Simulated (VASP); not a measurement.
TiHg, 2 atoms in the cell. The typed cell holds 2 atoms: a = 3.009 Å, b = 3.009 Å, c = 4.041 Å, α = 90.00°, β = 90.00°, γ = 90.00°. 

* Program: VASP 6.6.1
* Task: relaxation of cell and atoms
* Functional: PBEsol
* Potentials or basis: VASP PAW PBE potentials, release 64 (Ti_sv, Hg)
* Cutoff: 600 eV
* k mesh: 7 × 7 × 6
* Occupations: fermi-dirac, width 0.05 eV
* Spin: no spin polarisation
* Dipole correction: no
* Further INCAR settings: ALGO = Normal; EDIFF = 1e-07; IBRION = 2; EDIFFG = -0.01; NSW = 100; ISIF = 3

Potentials or basis: VASP PAW PBE potentials, release 64 (Ti_sv, Hg).

Launch:

```sh
$ cat potpaw_PBE.64/Ti_sv/POTCAR potpaw_PBE.64/Hg/POTCAR > POTCAR
$ mpirun -np 1 vasp_std > vasp.out
```

Hardware: 1 thread of Intel(R) Xeon(R) 6975P-C (Granite Rapids), with other jobs on the host.

Task: How long does it take, and how much memory?

Result: It took 2.4 min on 1 thread of Intel(R) Xeon(R) 6975P-C (Granite Rapids), with other jobs on the host, peak memory 0.25 GiB. Counts: scf iterations 79, k points 148, ion steps 9.
